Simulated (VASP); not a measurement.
# Sn (I4_1/amd) in VASP: single point with r2SCAN

Aim: the single point of Sn with r2SCAN.

Everything below comes from runs of VASP 6.6.1. Logs are shortened: lines on timing, memory, paths and dates and some standing lists are left out, and cuts for length are marked.

**1. The cell of the first run**

It takes space group I4_1/amd (No. 141, tetragonal). The conventional cell has a = 4.452 Å, b = 4.452 Å, c = 6.491 Å, α = 90.00°, β = 90.00°, γ = 90.00°. Sn (site symmetry -4m2) has 4 Sn at 2.75 Å within 3.6 Å.

**2. Single point, r2SCAN (strain -0.030 along x and y, +0.000 along z)**

Contents of POSCAR:

```
Sn
1.0
    0.0000000000      3.1482320000      3.2456000000
    3.1482320000      0.0000000000      3.2456000000
    3.1482320000      3.1482320000      0.0000000000
Sn
2
Direct
    0.5000000000      0.5000000000      0.5000000000
    0.7500000000      0.7500000000      0.7500000000
```

Contents of INCAR.step1:

```
ALGO = Normal
EDIFF = 1E-5
ENCUT = 550
GGA = PE
GGA_COMPAT = F
ISMEAR = 0
LASPH = T
LCHARG = F
LREAL = F
LWAVE = T
NBANDS = 21
NELM = 120
PREC = Accurate
SIGMA = 0.15
```

Contents of INCAR.step2:

```
ALGO = Normal
EDIFF = 1E-6
ENCUT = 550
GGA_COMPAT = F
ISIF = 2
ISMEAR = 0
ISTART = 1
LASPH = T
LCHARG = F
LMIXTAU = T
LREAL = F
LWAVE = F
METAGGA = R2SCAN
NBANDS = 21
NELM = 120
PREC = Accurate
SIGMA = 0.15
```

Contents of KPOINTS:

```
k-points
0
Gamma
  12 12 12
```

Potentials or basis: VASP PAW PBE potentials, release 64 (Sn_d).

Run with:

```
cat potpaw_PBE.64/Sn_d/POTCAR > POTCAR
cp INCAR.step1 INCAR
mpirun -np 1 vasp_std > vasp.out
cp INCAR.step2 INCAR
mpirun -np 1 vasp_std > vasp.out
```

OUTCAR:

```text
EDIFF = 1E-6
   ENCUT = 550
   ISIF = 2
   ISMEAR = 0
   ISTART = 1
   LASPH = T
   LREAL = F
   METAGGA = R2SCAN
   NELM = 120
   PREC = Accurate

 ion  position               nearest neighbor table
   1  0.500  0.500  0.500-   2 2.75   2 2.75   2 2.75   2 2.75
   2  0.750  0.750  0.750-   1 2.75   1 2.75   1 2.75   1 2.75

  LATTYP: Found a body centered tetragonal cell.
 ALAT       =     4.4522723919
 C/A-ratio  =     1.4579521262

  Lattice vectors:

 A1 = (  -3.1482320000,   0.0000000000,   3.2456000000)
 A2 = (   3.1482320000,   0.0000000000,   3.2456000000)
 A3 = (   0.0000000000,   3.1482320000,  -3.2456000000)

Analysis of symmetry for initial positions (statically):
=====================================================================
 Subroutine PRICEL returns:
 Original cell was already a primitive cell.

 Routine SETGRP: Setting up the symmetry group for a
 body centered tetragonal supercell.

 Subroutine GETGRP returns: Found 16 space group operations
 (whereof  8 operations were pure point group operations)
 out of a pool of 16 trial point group operations.

The static configuration has the point symmetry D_2d.
 The point group associated with its full space group is D_4h.

Analysis of symmetry for dynamics (positions and initial velocities):
=====================================================================
 Subroutine PRICEL returns:
 Original cell was already a primitive cell.

 Routine SETGRP: Setting up the symmetry group for a
 body centered tetragonal supercell.

 Subroutine GETGRP returns: Found 16 space group operations
 (whereof  8 operations were pure point group operations)
 out of a pool of 16 trial point group operations.

The dynamic configuration has the point symmetry D_2d.
 The point group associated with its full space group is D_4h.

 Subroutine INISYM returns: Found 16 space group operations
 (whereof  8 operations are pure point group operations),
 and found     1 'primitive' translations

----------------------------------------------------------------------------------------

                                     Primitive cell

  volume of cell :      64.3367

  direct lattice vectors                    reciprocal lattice vectors
     0.000000000  3.148232000  3.245600000    -0.158819299  0.158819299  0.154054720
     3.148232000  0.000000000  3.245600000     0.158819299 -0.158819299  0.154054720
     3.148232000  3.148232000  0.000000000     0.158819299  0.158819299 -0.154054720

  length of vectors
     4.521646170  4.521646170  4.452272392     0.272360049  0.272360049  0.272360049

  position of ions in fractional coordinates (direct lattice)
     0.500000000  0.500000000  0.500000000
     0.750000000  0.750000000  0.750000000

  ion indices of the primitive-cell ions
   primitive index   ion index
                 1           1
                 2           2

----------------------------------------------------------------------------------------

 KPOINTS: k-points

Automatic generation of k-mesh.
 Grid dimensions read from file:
 generate k-points for:   12   12   12

 Generating k-lattice:

  Cartesian coordinates                     Fractional coordinates (reciprocal lattice)
    -0.013234942  0.013234942  0.012837893     0.083333333 -0.000000000  0.000000000
     0.013234942 -0.013234942  0.012837893    -0.000000000  0.083333333  0.000000000
     0.013234942  0.013234942 -0.012837893     0.000000000  0.000000000  0.083333333

  Length of vectors
     0.022696671  0.022696671  0.022696671

  Shift w.r.t. Gamma in fractional coordinates (k-lattice)
     0.000000000  0.000000000  0.000000000

 Subroutine IBZKPT returns following result:
 ===========================================

 Found    163 irreducible k-points:

 Following reciprocal coordinates:
            Coordinates               Weight
  0.000000  0.000000  0.000000      1.000000
  0.083333 -0.000000  0.000000      8.000000
  0.166667  0.000000  0.000000      8.000000
  0.250000  0.000000  0.000000      8.000000
  0.333333 -0.000000  0.000000      8.000000
  0.416667  0.000000  0.000000      8.000000
[... 16 lines left out ...]
  0.500000  0.166667  0.000000      8.000000
 -0.416667  0.166667  0.000000      8.000000
 [... further k-points ...]
   k-points           NKPTS =    163   k-points in BZ     NKDIM =    163   number of bands    NBANDS=     21
   number of dos      NEDOS =    301   number of ions     NIONS =      2
   total plane-waves  NPLWV =  46656
   dimension x,y,z NGX =    36 NGY =   36 NGZ =   36
   dimension x,y,z NGXF=    72 NGYF=   72 NGZF=   72
   ions per type =               2
   NGX,Y,Z   is equivalent  to a cutoff of  13.24, 13.24, 13.44 a.u.
   NGXF,Y,Z  is equivalent  to a cutoff of  26.47, 26.47, 26.88 a.u.
 SYSTEM =  unknown system
   PREC   = accura    normal or accurate (medium, high low for compatibility)
   ISTART =      1    job   : 0-new  1-cont  2-samecut
   ICHARG =      0    charge: 1-file 2-atom 10-const
   ISPIN  =      1    spin polarized calculation?
   LNONCOLLINEAR =      F non collinear calculations
   LSORBIT =      F    spin-orbit coupling
   LASPH  =      T    aspherical Exc in radial PAW
   ENCUT  =  550.0 eV  40.42 Ry    6.36 a.u.   8.65  8.65  8.51*2*pi/ulx,y,z
   NELM   =    120;   NELMIN=  2; NELMDL=  0     # of ELM steps
   EDIFF  = 0.1E-05   stopping-criterion for ELM
   LREAL  =      F    real-space projection
   EDIFFG = 0.1E-04   stopping-criterion for IOM
   NSW    =      0    number of steps for IOM
   IBRION =     -1    ionic relax: 0-MD 1-quasi-New 2-CG
   NFREE  =      0    steps in history (QN), initial steepest desc. (CG)
   ISIF   =      2    stress and relaxation
   ISYM   =      2    0-nonsym 1-usesym 2-fastsym
   POTIM  = 0.5000    time-step for ionic-motion
   TEBEG  =    0.0;   TEEND  =   0.0 temperature during run
   PSTRESS=    0.0 pullay stress
   NELECT =      28.0000    total number of electrons
   NUPDOWN=      -1.0000    fix difference up-down
   EMIN   =  10.00;   EMAX   =-10.00  energy-range for DOS
   EFERMI =   0.00;   METHOD = LEGACY
   ISMEAR =     0;   SIGMA  =   0.15  broadening in eV -4-tet -1-fermi 0-gaus
   EFERMI_NEDOS =   21; number of points for ismear=-14 and -15
   IALGO  =     38    algorithm
   IMIX   =      4    mixing-type and parameters
     AMIX     =   0.40;   BMIX     =  1.00
     AMIX_MAG =   1.60;   BMIX_MAG =  1.00
  volume/ion in A,a.u.               =      32.17       217.08
  Fermi-wavevector in a.u.,A,eV,Ry     =   1.240627  2.344446 20.941492  1.539156
  Thomas-Fermi vector in A             =   2.375060
   LORBIT       =      0    0 simple, 1 ext, 2 COOP (PROOUT), +10 PAW based schemes
   METAGGA = R2SCAN    functional components
   LHFCALC =     F    Hartree Fock is set to
   AEXX    =    0.0000 exact exchange contribution
   IVDW    =     0    specifies the selected vdW correction
   LEPSILON=     F    determine dielectric tensor
   LRPA    =     F    only Hartree local field effects (RPA)
 non-spin polarized calculation
 Gauss-broadening in eV      SIGMA  =   0.15
  energy-cutoff  :      550.00
  volume of cell :       64.34
 maximum number of plane-waves:      1911
   NGX = 17   NGY = 17   NGZ = 17

 number of electron      28.0000009 magnetization

 Free energy of the ion-electron system (eV)
  ---------------------------------------------------
  ext. energy  EPLUGINS =         0.00000000
  ---------------------------------------------------
  free energy    TOTEN  =       -49.39506801 eV

  energy without entropy =      -49.39466053  energy(sigma->0) =      -49.39486427

 E-fermi :   6.3651     XC(G=0):  -9.8832

 val. band max:        6.3372173469   @ k =   0.0000   0.0000   0.0000
 cond. band min:       6.5148900338   @ k =   0.5000   0.0000   0.0000
 fundamental gap:      0.1776726869
 Fermi energy:         6.3651212544

 k-point     1 :       0.0000    0.0000    0.0000
  band No.  band energies     occupation
      1     -16.2991      2.00000
      2     -16.2991      2.00000
      3     -16.2827      2.00000
      4     -16.2218      2.00000
      5     -16.2139      2.00000
      6     -15.8531      2.00000
[... 13 lines left out ...]
     20      14.3557      0.00000
     21      14.7140      0.00000

 k-point     2 :       0.0833   -0.0000    0.0000
  band No.  band energies     occupation
      1     -16.3060      2.00000
      2     -16.3004      2.00000
      3     -16.2870      2.00000
      4     -16.2113      2.00000
      5     -16.2047      2.00000
      6     -15.8597      2.00000
[... 13 lines left out ...]
     20      13.7635      0.00000
     21      14.1979      0.00000

 k-point     3 :       0.1667    0.0000    0.0000
  band No.  band energies     occupation
      1     -16.3196      2.00000
      2     -16.3093      2.00000
      3     -16.2859      2.00000
      4     -16.1899      2.00000
      5     -16.1852      2.00000
      6     -15.8736      2.00000
[... 13 lines left out ...]
     20      13.3848      0.00000
     21      13.6514      0.00000

 k-point     4 :       0.2500    0.0000    0.0000
  band No.  band energies     occupation
      1     -16.3320      2.00000
      2     -16.3192      2.00000
      3     -16.2792      2.00000
      4     -16.1689      2.00000
      5     -16.1655      2.00000
      6     -15.8871      2.00000
[... 13 lines left out ...]
     20      13.4851      0.00000
     21      13.5561      0.00000

 k-point     5 :       0.3333   -0.0000    0.0000
  band No.  band energies     occupation
      1     -16.3406      2.00000
      2     -16.3257      2.00000
      3     -16.2716      2.00000
      4     -16.1534      2.00000
      5     -16.1512      2.00000
      6     -15.8965      2.00000
[... 13 lines left out ...]
     20      13.9984      0.00000
     21      14.0767      0.00000

 k-point     6 :       0.4167    0.0000    0.0000
  band No.  band energies     occupation
      1     -16.3453      2.00000
      2     -16.3288      2.00000
      3     -16.2659      2.00000
      4     -16.1449      2.00000
      5     -16.1434      2.00000
      6     -15.9013      2.00000
[... 13 lines left out ...]
     20      14.8572      0.00000
     21      15.0770      0.00000

 k-point     7 :       0.5000    0.0000    0.0000
  band No.  band energies     occupation
      1     -16.3468      2.00000
      2     -16.3296      2.00000
      3     -16.2637      2.00000
      4     -16.1423      2.00000
      5     -16.1410      2.00000
      6     -15.9027      2.00000
[... 13 lines left out ...]
     20      15.5703      0.00000
     21      15.9089      0.00000
[... 291 lines left out ...]
      1     -16.3331      2.00000
      2     -16.3285      2.00000
      3     -16.2972      2.00000
      4     -16.1702      2.00000
      5     -16.1205      2.00000
      6     -15.9715      2.00000
[... 13 lines left out ...]
     20      14.0751      0.00000
     21      15.0206      0.00000

 k-point    21 :       0.3333    0.1667    0.0000
  band No.  band energies     occupation
      1     -16.3486      2.00000
      2     -16.3389      2.00000
      3     -16.2786      2.00000
      4     -16.1511      2.00000
      5     -16.0993      2.00000
      6     -15.9901      2.00000
[... 13 lines left out ...]
     20      14.4730      0.00000
     21      15.1141      0.00000

 k-point    22 :       0.4167    0.1667    0.0000
  band No.  band energies     occupation
      1     -16.3597      2.00000
      2     -16.3475      2.00000
      3     -16.2566      2.00000
      4     -16.1332      2.00000
      5     -16.0908      2.00000
      6     -15.9941      2.00000
[... 13 lines left out ...]
     20      15.1936      0.00000
     21      15.6857      0.00000

 k-point    23 :       0.5000    0.1667    0.0000
  band No.  band energies     occupation
      1     -16.3648      2.00000
      2     -16.3537      2.00000
      3     -16.2372      2.00000
      4     -16.1178      2.00000
      5     -16.0968      2.00000
      6     -15.9824      2.00000
[... 13 lines left out ...]
     20      15.6134      0.00000
     21      15.7343      0.00000

 k-point    24 :      -0.4167    0.1667    0.0000
  band No.  band energies     occupation
      1     -16.3631      2.00000
      2     -16.3572      2.00000
      3     -16.2260      2.00000
      4     -16.1140      2.00000
      5     -16.1068      2.00000
      6     -15.9588      2.00000
[... 13 lines left out ...]
     20      14.5863      0.00000
     21      14.8369      0.00000

 [... further k-points ...]

------------------------ aborting loop because EDIFF is reached ----------------------------------------

  FORCE on cell =-STRESS in cart. coord.  units (eV):
  Direction    XX          YY          ZZ          XY          YZ          ZX
  --------------------------------------------------------------------------------------
  -------------------------------------------------------------------------------------
  Total        2.2238781      2.2238781      1.7524948      0.0000000      0.0000000      0.0000000
  in kB       55.3812946     55.3812946     43.6424257      0.0000000      0.0000000      0.0000000
  external PRESSURE =      51.4683383 kB  Pullay stress =       0.0000000 kB

 VOLUME and BASIS-vectors are now :
 -----------------------------------------------------------------------------
  energy-cutoff  :      550.00
  volume of cell :       64.34
      direct lattice vectors                 reciprocal lattice vectors
     0.000000000  3.148232000  3.245600000    -0.158819299  0.158819299  0.154054720
     3.148232000  0.000000000  3.245600000     0.158819299 -0.158819299  0.154054720
     3.148232000  3.148232000  0.000000000     0.158819299  0.158819299 -0.154054720

 POSITION                                       TOTAL-FORCE (eV/Angst)
 -----------------------------------------------------------------------------------
      3.14823      3.14823      3.24560        -0.000000      0.000000      0.000000
      4.72235      4.72235      4.86840         0.000000     -0.000000      0.000000
 -----------------------------------------------------------------------------------
    total drift:                                0.000000      0.000000      0.000000

  FREE ENERGIE OF THE ION-ELECTRON SYSTEM (eV)
  ---------------------------------------------------
  free  energy   TOTEN  =       -49.3950680096 eV

  energy  without entropy=      -49.3946605344  energy(sigma->0) =      -49.39486427
```

It took 16 min on 1 thread of Oxide Virtual Turin-like, shared host; peak memory 0.31 GiB.

What came out:

| Property | Result |
| --- | --- |
| Free energy | -49.3951 eV |
| Pressure | 5.1 GPa |
| Band gap on the k mesh | zero (filled and empty bands touch) |

Caveat: the cell differs from its parent crystal (strain -0.030 along x and y, +0.000 along z); the cell stands under pressure; the PAW data sets were made with another functional, which shifts forces and pressure a little; spin-orbit coupling is left out, which moves the levels of the heavy elements.

The gap in the log of VASP goes by the Fermi energy; the results here count the filled bands.